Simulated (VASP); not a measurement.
Write the native input for VASP 6.6.1 that does the following.

| Item | Value |
| --- | --- |
| Task | single point |
| Functional | PBEsol |
| Potentials or basis | VASP PAW PBE potentials, release 64 (Sr_sv, Pb_d, Se) |
| Cutoff | 520 eV |
| k mesh | 6 × 6 × 2 |
| Occupations | fermi-dirac, width 0.03 eV |
| Spin | no spin polarisation |
| Dipole correction | no |
| Further INCAR settings | ALGO = Normal; EDIFF = 1e-06; NBANDS = 35 |

The structure of Sr2PbSe3 lies in POSCAR:

```
Sr2PbSe3
1.0
    4.2964179222      0.0000000000      0.0000000000
    0.0000000000      4.2964179222      0.0000000000
    0.0000000000      0.0000000000      9.1729204738
Sr Pb Se
2 1 3
Direct
    0.0000000000      0.5000000000      0.6698898782
    0.5000000000      0.0000000000      0.3301101218
    0.0000000000      0.0000000000      0.0000000000
    0.5000000000      0.5000000000      0.0000000000
    0.0000000000      0.5000000000      0.3328452767
    0.5000000000      0.0000000000      0.6671547233
```

These files were run (other wordings do the same):

INCAR

```
SYSTEM = Sr2PbSe3
  PREC = Accurate
  ENCUT = 520
  EDIFF = 1E-6
  ISMEAR = -1
  SIGMA = 0.03
  LREAL = .False.
  LASPH = .True.
  NELM = 100
  ALGO = Normal
  ISIF = 2
  LWAVE = .False.
  LCHARG = .False.
  GGA = PS
  NBANDS = 35
```

KPOINTS

```
Automatic mesh
0
Gamma
  6 6 2
  0 0 0
```

Potentials or basis: VASP PAW PBE potentials, release 64 (Sr_sv, Pb_d, Se).

The run is started by

```console
$ cat potpaw_PBE.64/Sr_sv/POTCAR potpaw_PBE.64/Pb_d/POTCAR potpaw_PBE.64/Se/POTCAR > POTCAR
$ mpirun -np 1 vasp_std > vasp.out
```

It gave:

```yaml
Pressure: 0.2 GPa
Largest_force: 0.014 eV/Å
Band_gap_on_the_k_mesh: 0.13 eV (least direct gap 1.04 eV)
```

Caveat: the PAW data sets were made with another functional, which shifts forces and pressure a little; spin-orbit coupling is left out, which moves the levels of the heavy elements.

Wall time 53 s on 1 thread of Intel(R) Xeon(R) 6975P-C (Granite Rapids) (shared host), peak memory 0.31 GiB.
